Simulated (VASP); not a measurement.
# HfH2 (I4/mmm) in VASP: further runs, part 2 of 2

VASP 6.6.1. The steps go on from the part before.

### Step 3. Single point, LDA

Contents of INCAR:

```
SYSTEM = HfH2
  PREC = Accurate
  ENCUT = 520
  EDIFF = 1E-6
  ISMEAR = 0
  SIGMA = 0.15
  LREAL = .False.
  LASPH = .True.
  NELM = 100
  ALGO = Normal
  ISIF = 2
  LWAVE = .False.
  LCHARG = .True.
  LELF = .True.
  LVHAR = .True.
  NBANDS = 13
```

Contents of KPOINTS:

```
Automatic mesh
0
Gamma
  22 22 22
  0 0 0
```

Contents of POSCAR:

```
HfH2
1.0
   -1.8358052468      1.8358052468      1.9565999653
    1.8358052468     -1.8358052468      1.9565999653
    1.8358052468      1.8358052468     -1.9565999653
Hf H
1 2
Direct
    0.0000000000      0.0000000000      0.0000000000
    0.7500000000      0.2500000000      0.5000000000
    0.2500000000      0.7500000000      0.5000000000
```

Potentials or basis: VASP PAW LDA potentials, release 64 (Hf_pv, H).

On the command line:

```bash
$ cat potpaw_LDA.64/Hf_pv/POTCAR potpaw_LDA.64/H/POTCAR > POTCAR
$ mpirun -np 1 vasp_std > vasp.out
```

OUTCAR:

```text
SYSTEM = HfH2
   PREC = Accurate
   ENCUT = 520
   EDIFF = 1E-6
   ISMEAR = 0
   LREAL = .False.
   LASPH = .True.
   NELM = 100
   ISIF = 2

 ion  position               nearest neighbor table
   1  0.000  0.000  0.000-   2 2.08   3 2.08   2 2.08   3 2.08   2 2.08   3 2.08   2 2.08   3 2.08

   2  0.750  0.250  0.500-   1 2.08   1 2.08   1 2.08   1 2.08
   3  0.250  0.750  0.500-   1 2.08   1 2.08   1 2.08   1 2.08

  LATTYP: Found a body centered tetragonal cell.
 ALAT       =     3.6716104936
 C/A-ratio  =     1.0657993100

  Lattice vectors:

 A1 = (  -1.8358052468,   1.8358052468,   1.9565999653)
 A2 = (   1.8358052468,  -1.8358052468,   1.9565999653)
 A3 = (   1.8358052468,   1.8358052468,  -1.9565999653)

Analysis of symmetry for initial positions (statically):
=====================================================================
 Subroutine PRICEL returns:
 Original cell was already a primitive cell.

 Routine SETGRP: Setting up the symmetry group for a
 body centered tetragonal supercell.

 Subroutine GETGRP returns: Found 16 space group operations
 (whereof 16 operations were pure point group operations)
 out of a pool of 16 trial point group operations.

The static configuration has the point symmetry D_4h.

Analysis of symmetry for dynamics (positions and initial velocities):
=====================================================================
 Subroutine PRICEL returns:
 Original cell was already a primitive cell.

 Routine SETGRP: Setting up the symmetry group for a
 body centered tetragonal supercell.

 Subroutine GETGRP returns: Found 16 space group operations
 (whereof 16 operations were pure point group operations)
 out of a pool of 16 trial point group operations.

The dynamic configuration has the point symmetry D_4h.

 Subroutine INISYM returns: Found 16 space group operations
 (whereof 16 operations are pure point group operations),
 and found     1 'primitive' translations
[... 125 lines left out ...]
   IVDW    =     0    specifies the selected vdW correction
   LEPSILON=     F    determine dielectric tensor
   LRPA    =     F    only Hartree local field effects (RPA)
 non-spin polarized calculation
 Gauss-broadening in eV      SIGMA  =   0.15
  energy-cutoff  :      520.00
  volume of cell :       26.38
 maximum number of plane-waves:       738
   NGX = 13   NGY = 13   NGZ = 13

 number of electron      12.0000000 magnetization

 Free energy of the ion-electron system (eV)
  ---------------------------------------------------
  ext. energy  EPLUGINS =         0.00000000
  ---------------------------------------------------
  free energy    TOTEN  =       -19.34560311 eV

  energy without entropy =      -19.34102544  energy(sigma->0) =      -19.34331428

 E-fermi :   5.1527     XC(G=0): -11.6290

 val. band max:        5.1339365425   @ k =  -0.1818  -0.2273   0.1818
 cond. band min:       5.1573668543   @ k =  -0.1818   0.3182   0.1364
 fundamental gap:      0.0234303118
 Fermi energy:         5.1526980525

 k-point     1 :       0.0000    0.0000    0.0000
  band No.  band energies     occupation
      1     -25.5719      2.00000
      2     -25.5719      2.00000
      3     -25.5206      2.00000
      4      -5.9651      2.00000
      5       4.9046      1.98067
      6       4.9339      1.96085
      7       4.9339      1.96085
      8       5.9494      0.00000
      9       6.5033      0.00000
     10       7.7796      0.00000
     11      16.0982      0.00000
     12      16.0982      0.00000
     13      16.7252      0.00000
[... 354 lines left out ...]
  band No.  band energies     occupation
      1     -26.0895      2.00000
      2     -25.7304      2.00000
      3     -25.5498      2.00000
      4      -2.9802      2.00000
      5       0.2496      2.00000
      6       3.8106      2.00000
      7       6.6778      0.00000
      8       8.1318      0.00000
      9       9.8384      0.00000
     10      10.2936      0.00000
     11      12.2202      0.00000
     12      15.7204      0.00000
     13      16.7249      0.00000

 [... further k-points ...]

------------------------ aborting loop because EDIFF is reached ----------------------------------------

  FORCE on cell =-STRESS in cart. coord.  units (eV):
  Direction    XX          YY          ZZ          XY          YZ          ZX
  --------------------------------------------------------------------------------------
  -------------------------------------------------------------------------------------
  Total       -2.5704848     -2.5704848     -0.0988191      0.0000000     -0.0000000      0.0000000
  in kB     -156.1386358   -156.1386358     -6.0025538      0.0000000     -0.0000000      0.0000000
  external PRESSURE =    -106.0932751 kB  Pullay stress =       0.0000000 kB

 VOLUME and BASIS-vectors are now :
 -----------------------------------------------------------------------------
  energy-cutoff  :      520.00
  volume of cell :       26.38
      direct lattice vectors                 reciprocal lattice vectors
    -1.835805247  1.835805247  1.956599965     0.000000000  0.272360045  0.255545338
     1.835805247 -1.835805247  1.956599965     0.272360045  0.000000000  0.255545338
     1.835805247  1.835805247 -1.956599965     0.272360045  0.272360045  0.000000000

 POSITION                                       TOTAL-FORCE (eV/Angst)
 -----------------------------------------------------------------------------------
      0.00000      0.00000      0.00000         0.000000     -0.000000      0.000000
     -0.00000      1.83581      0.97830        -0.000000      0.000000      0.000000
      1.83581     -0.00000      0.97830         0.000000     -0.000000     -0.000000
 -----------------------------------------------------------------------------------
    total drift:                                0.000000      0.000000      0.000000

  FREE ENERGIE OF THE ION-ELECTRON SYSTEM (eV)
  ---------------------------------------------------
  free  energy   TOTEN  =       -19.3456031125 eV

  energy  without entropy=      -19.3410254389  energy(sigma->0) =      -19.34331428
```

It took 61 s on 1 thread of Intel Xeon 6975P-C (Granite Rapids), shared host; peak memory 0.37 GiB.

What came out:

| Property | Result |
| --- | --- |
| Free energy | -19.3456 eV |
| Pressure | -10.6 GPa |
| Band gap on the k mesh | zero (bands 6 and 7 overlap by 1.09 eV) |

Levels at points of the mesh, in eV from the Fermi level:
| k point | band 4 | band 5 | band 6 | band 7 | band 8 | band 9 |
| --- | --- | --- | --- | --- | --- | --- |
| (0.00, 0.00, 0.00) | -11.12 | -0.25 | -0.22 | -0.22 | 0.80 | 1.35 |
| (0.50, 0.00, 0.00) | -8.05 | -4.93 | -1.40 | 1.65 | 3.14 | 4.63 |
| (0.50, 0.50, 0.00) | -6.16 | -5.34 | -4.17 | 2.91 | 3.05 | 5.46 |
| (0.50, 0.50, 0.50) | -8.13 | -3.38 | -2.58 | 4.60 | 4.60 | 4.61 |

Caveat: the stress differs along the axes, from -16 to -1 GPa; spin-orbit coupling is left out, which moves the levels of the heavy elements.

### Step 4. Single point, LDA

Contents of INCAR:

```
ALGO = Normal ; EDIFF = 1E-6
ENCUT = 520 ; GGA = CA
ISIF = 2 ; ISMEAR = 0
LASPH = True ; LCHARG = False
LREAL = False ; LWAVE = False
NBANDS = 13 ; NELM = 100
PREC = Accurate ; SIGMA = 0.15
```

Contents of KPOINTS:

```
k-points
0
Gamma
  22 22 22
```

Contents of POSCAR:

```
HfH2
1.0
   -1.5933767088      1.5933767088      2.5972773361
    1.5933767088     -1.5933767088      2.5972773361
    1.5933767088      1.5933767088     -2.5972773361
Hf H
1 2
Direct
    0.0000000000      0.0000000000      0.0000000000
    0.7500000000      0.2500000000      0.5000000000
    0.2500000000      0.7500000000      0.5000000000
```

Potentials or basis: VASP PAW LDA potentials, release 64 (Hf_pv, H).

On the command line:

```bash
$ cat potpaw_LDA.64/Hf_pv/POTCAR potpaw_LDA.64/H/POTCAR > POTCAR
$ mpirun -np 1 vasp_std > vasp.out
```

OUTCAR:

```text
EDIFF = 1E-6
   ENCUT = 520
   GGA = CA
   ISIF = 2
   ISMEAR = 0
   LASPH = True
   LREAL = False
   NELM = 100
   PREC = Accurate

 ion  position               nearest neighbor table
   1  0.000  0.000  0.000-   2 2.06   3 2.06   2 2.06   3 2.06   2 2.06   3 2.06   2 2.06   3 2.06

   2  0.750  0.250  0.500-   1 2.06   1 2.06   1 2.06   1 2.06
   3  0.250  0.750  0.500-   1 2.06   1 2.06   1 2.06   1 2.06

  LATTYP: Found a body centered tetragonal cell.
 ALAT       =     3.1867534176
 C/A-ratio  =     1.6300460034

  Lattice vectors:

 A1 = (  -1.5933767088,   1.5933767088,   2.5972773361)
 A2 = (   1.5933767088,  -1.5933767088,   2.5972773361)
 A3 = (   1.5933767088,   1.5933767088,  -2.5972773361)

Analysis of symmetry for initial positions (statically):
=====================================================================
 Subroutine PRICEL returns:
 Original cell was already a primitive cell.

 Routine SETGRP: Setting up the symmetry group for a
 body centered tetragonal supercell.

 Subroutine GETGRP returns: Found 16 space group operations
 (whereof 16 operations were pure point group operations)
 out of a pool of 16 trial point group operations.

The static configuration has the point symmetry D_4h.

Analysis of symmetry for dynamics (positions and initial velocities):
=====================================================================
 Subroutine PRICEL returns:
 Original cell was already a primitive cell.

 Routine SETGRP: Setting up the symmetry group for a
 body centered tetragonal supercell.

 Subroutine GETGRP returns: Found 16 space group operations
 (whereof 16 operations were pure point group operations)
 out of a pool of 16 trial point group operations.

The dynamic configuration has the point symmetry D_4h.

 Subroutine INISYM returns: Found 16 space group operations
 (whereof 16 operations are pure point group operations),
 and found     1 'primitive' translations

----------------------------------------------------------------------------------------

                                     Primitive cell

  volume of cell :      26.3764

  direct lattice vectors                    reciprocal lattice vectors
    -1.593376709  1.593376709  2.597277336     0.000000000  0.313798989  0.192509284
     1.593376709 -1.593376709  2.597277336     0.313798989  0.000000000  0.192509284
     1.593376709  1.593376709 -2.597277336     0.313798989  0.313798989  0.000000000

  length of vectors
     3.438538677  3.438538677  3.438538677     0.368143491  0.368143491  0.443778786

  position of ions in fractional coordinates (direct lattice)
     0.000000000  0.000000000  0.000000000
     0.750000000  0.250000000  0.500000000
     0.250000000  0.750000000  0.500000000

  ion indices of the primitive-cell ions
   primitive index   ion index
                 1           1
                 2           2
                 3           3

[... 50 lines left out ...]
  0.500000  0.045455  0.000000     16.000000
 -0.454545  0.045455 -0.000000     16.000000
 [... further k-points ...]
   k-points           NKPTS =    834   k-points in BZ     NKDIM =    834   number of bands    NBANDS=     13
   number of dos      NEDOS =    301   number of ions     NIONS =      3
   total plane-waves  NPLWV =  21952
   dimension x,y,z NGX =    28 NGY =   28 NGZ =   28
   dimension x,y,z NGXF=    56 NGYF=   56 NGZF=   56
   ions per type =               1   2
   NGX,Y,Z   is equivalent  to a cutoff of  13.54, 13.54, 13.54 a.u.
   NGXF,Y,Z  is equivalent  to a cutoff of  27.07, 27.07, 27.07 a.u.
 SYSTEM =  unknown system
   PREC   = accura    normal or accurate (medium, high low for compatibility)
   ISTART =      0    job   : 0-new  1-cont  2-samecut
   ICHARG =      2    charge: 1-file 2-atom 10-const
   ISPIN  =      1    spin polarized calculation?
   LNONCOLLINEAR =      F non collinear calculations
   LSORBIT =      F    spin-orbit coupling
   LASPH  =      T    aspherical Exc in radial PAW
   ENCUT  =  520.0 eV  38.22 Ry    6.18 a.u.   6.39  6.39  6.39*2*pi/ulx,y,z
   NELM   =    100;   NELMIN=  2; NELMDL= -5     # of ELM steps
   EDIFF  = 0.1E-05   stopping-criterion for ELM
   LREAL  =      F    real-space projection
   EDIFFG = 0.1E-04   stopping-criterion for IOM
   NSW    =      0    number of steps for IOM
   IBRION =     -1    ionic relax: 0-MD 1-quasi-New 2-CG
   NFREE  =      0    steps in history (QN), initial steepest desc. (CG)
   ISIF   =      2    stress and relaxation
   ISYM   =      2    0-nonsym 1-usesym 2-fastsym
   POTIM  = 0.5000    time-step for ionic-motion
   TEBEG  =    0.0;   TEEND  =   0.0 temperature during run
   PSTRESS=    0.0 pullay stress
   NELECT =      12.0000    total number of electrons
   NUPDOWN=      -1.0000    fix difference up-down
   EMIN   =  10.00;   EMAX   =-10.00  energy-range for DOS
   EFERMI =   0.00;   METHOD = LEGACY
   ISMEAR =     0;   SIGMA  =   0.15  broadening in eV -4-tet -1-fermi 0-gaus
   EFERMI_NEDOS =   21; number of points for ismear=-14 and -15
   IALGO  =     38    algorithm
   IMIX   =      4    mixing-type and parameters
     AMIX     =   0.40;   BMIX     =  1.00
     AMIX_MAG =   1.60;   BMIX_MAG =  1.00
  volume/ion in A,a.u.               =       8.79        59.33
  Fermi-wavevector in a.u.,A,eV,Ry     =   1.259109  2.379372 21.570088  1.585357
  Thomas-Fermi vector in A             =   2.392686
   LORBIT       =      0    0 simple, 1 ext, 2 COOP (PROOUT), +10 PAW based schemes
   GGA     = CA    functional components
   LHFCALC =     F    Hartree Fock is set to
   AEXX    =    0.0000 exact exchange contribution
   IVDW    =     0    specifies the selected vdW correction
   LEPSILON=     F    determine dielectric tensor
   LRPA    =     F    only Hartree local field effects (RPA)
 non-spin polarized calculation
 Gauss-broadening in eV      SIGMA  =   0.15
  energy-cutoff  :      520.00
  volume of cell :       26.38
 maximum number of plane-waves:       729
 NGX is ok and might be reduce to    28

 number of electron      12.0000001 magnetization

 Free energy of the ion-electron system (eV)
  ---------------------------------------------------
  ext. energy  EPLUGINS =         0.00000000
  ---------------------------------------------------
  free energy    TOTEN  =       -19.44992603 eV

  energy without entropy =      -19.44506486  energy(sigma->0) =      -19.44749545

 E-fermi :   5.2330     XC(G=0): -11.6056

 val. band max:        5.2258860848   @ k =  -0.2727   0.1364   0.0000
 cond. band min:       5.2456771544   @ k =   0.4545   0.1364   0.0455
 fundamental gap:      0.0197910696
 Fermi energy:         5.2330426152

 k-point     1 :       0.0000    0.0000    0.0000
  band No.  band energies     occupation
      1     -25.6711      2.00000
      2     -25.5036      2.00000
      3     -25.5036      2.00000
      4      -5.9482      2.00000
      5       4.1260      2.00000
      6       4.2852      2.00000
      7       5.3586      0.23653
      8       5.3586      0.23653
      9       6.4886      0.00000
     10       8.9348      0.00000
     11      16.0279      0.00000
     12      16.7337      0.00000
     13      16.8686      0.00000
[... 354 lines left out ...]
  band No.  band energies     occupation
      1     -26.1230      2.00000
      2     -25.7438      2.00000
      3     -25.5346      2.00000
      4      -3.0743      2.00000
      5       0.0502      2.00000
      6       4.4255      2.00000
      7       5.7132      0.00001
      8       8.9487      0.00000
      9       9.4129      0.00000
     10      10.1792      0.00000
     11      11.9702      0.00000
     12      16.2918      0.00000
     13      16.7960      0.00000

 [... further k-points ...]

------------------------ aborting loop because EDIFF is reached ----------------------------------------

  FORCE on cell =-STRESS in cart. coord.  units (eV):
  Direction    XX          YY          ZZ          XY          YZ          ZX
  --------------------------------------------------------------------------------------
  -------------------------------------------------------------------------------------
  Total       -1.2539949     -1.2539949     -1.6123897      0.0000000      0.0000000      0.0000000
  in kB      -76.1712551    -76.1712551    -97.9411834      0.0000000      0.0000000      0.0000000
  external PRESSURE =     -83.4278978 kB  Pullay stress =       0.0000000 kB

 VOLUME and BASIS-vectors are now :
 -----------------------------------------------------------------------------
  energy-cutoff  :      520.00
  volume of cell :       26.38
      direct lattice vectors                 reciprocal lattice vectors
    -1.593376709  1.593376709  2.597277336     0.000000000  0.313798989  0.192509284
     1.593376709 -1.593376709  2.597277336     0.313798989  0.000000000  0.192509284
     1.593376709  1.593376709 -2.597277336     0.313798989  0.313798989  0.000000000

 POSITION                                       TOTAL-FORCE (eV/Angst)
 -----------------------------------------------------------------------------------
      0.00000      0.00000      0.00000         0.000000     -0.000000      0.000000
      0.00000      1.59338      1.29864         0.000000     -0.000000     -0.000000
      1.59338      0.00000      1.29864        -0.000000      0.000000      0.000000
 -----------------------------------------------------------------------------------
    total drift:                               -0.000000     -0.000000      0.000000

  FREE ENERGIE OF THE ION-ELECTRON SYSTEM (eV)
  ---------------------------------------------------
  free  energy   TOTEN  =       -19.4499260324 eV

  energy  without entropy=      -19.4450648620  energy(sigma->0) =      -19.44749545
```

stdout:

```text
POSCAR found type information on POSCAR HfH
 POSCAR found :  2 types and       3 ions
 scaLAPACK will be used
 LDA part: xc-table for (Slater(with rela. corr.)+CA(PZ))
 , standard interpolation
 POSCAR, INCAR and KPOINTS ok, starting setup
 FFT: planning ... GRIDC
 FFT: planning ... GRID_SOFT
 FFT: planning ... GRID
 WAVECAR not read
 entering main loop
```

Wall time 2 min (1 thread of Intel Xeon 6975P-C (Granite Rapids), shared host); peak memory 0.39 GiB.

Results:

```yaml
Free_energy: -19.4499 eV
Pressure: -8.3 GPa
Band_gap_on_the_k_mesh: zero (bands 6 and 7 overlap by 0.90 eV)
```

Levels at points of the mesh, in eV from the Fermi level:
```tsv
k point	band 4	band 5	band 6	band 7	band 8	band 9
(0.00, 0.00, 0.00)	-11.18	-1.11	-0.95	0.13	0.13	1.26
(0.50, 0.00, 0.00)	-8.30	-5.07	-0.90	0.60	3.91	4.26
(0.50, 0.50, 0.00)	-7.23	-4.66	-3.88	3.49	3.80	5.45
(0.50, 0.50, 0.50)	-6.19	-6.13	-4.24	4.49	4.49	4.79
```

Caveat: the cell stands under tension; spin-orbit coupling is left out, which moves the levels of the heavy elements.

### Step 5. Summary

```tsv
cell	gap on the mesh (eV)	pressure (GPa)
a = 3.263 Å, angles 113.5, 113.5, 101.6°, 3 atoms	none	-9.6
a = 3.251 Å, angles 111.2, 111.2, 106.0°, 3 atoms	none	-10.6
a = 3.439 Å, angles 124.8, 124.8, 81.9°, 3 atoms	none	-8.3
```

Alike in all rows: task single point; level LDA; potentials or basis VASP PAW LDA potentials, release 64 (Hf_pv, H); no spin polarisation; k mesh 22 × 22 × 22; cutoff (eV) 520; smearing gaussian 0.15 eV.

Caveats: spin-orbit coupling is left out, which moves the levels of the heavy elements; the stress differs along the axes, from -12 to -5 GPa (at least some runs); the stress differs along the axes, from -16 to -1 GPa (at least some runs); the cell stands under tension (at least some runs).

Total energies depend on the potentials used, so only differences within one code and one set of settings carry meaning.

The gap in the log of VASP goes by the Fermi energy; the results here count the filled bands.